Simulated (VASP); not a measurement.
Here is a VASP 6.6.1 calculation.

INCAR

```
ALGO = Normal
EDIFF = 1E-6
ENCUT = 820
GGA = PS
GGA_COMPAT = False
ISIF = 2
ISMEAR = 0
LASPH = True
LCHARG = False
LREAL = False
LWAVE = False
NBANDS = 16
NELM = 120
PREC = Accurate
SIGMA = 0.15
```

Contents of KPOINTS:

```
k-points
0
Gamma
  22 22 22
```

The input POSCAR:

```
Cu
1.0
    0.0000000000      1.9521000000      1.8798000000
    1.9521000000      0.0000000000      1.8798000000
    1.9521000000      1.9521000000      0.0000000000
Cu
1
Direct
    0.0000000000      0.0000000000      0.0000000000
```

Potentials or basis: VASP PAW PBE potentials, release 64 (Cu_sv_GW).

Launch:

```console
$ cat potpaw_PBE.64/Cu_sv_GW/POTCAR > POTCAR
$ mpirun -np 1 vasp_std > vasp.out
```

Q: Predict the pressure.

A: -21.8 GPa.

Q: Predict the band gap on the k mesh.

A: Zero (an odd number of electrons rules out a gap without spin polarisation).

Stress tensor (GPa, compression positive):
```
-22.19   0.00   0.00
  0.00 -22.19   0.00
  0.00   0.00 -21.04
```

Caveat: the cell differs from its parent crystal (strain +0.080 along x and y, +0.040 along z); the cell stands under tension; the PAW data sets were made with another functional, which shifts forces and pressure a little.

Timing: the PBEsol single point behind this needed 5.1 min (wall time) on one MPI rank of Intel Xeon Platinum 8259CL (Skylake/Cascade Lake). The host was shared, so the time is rough.
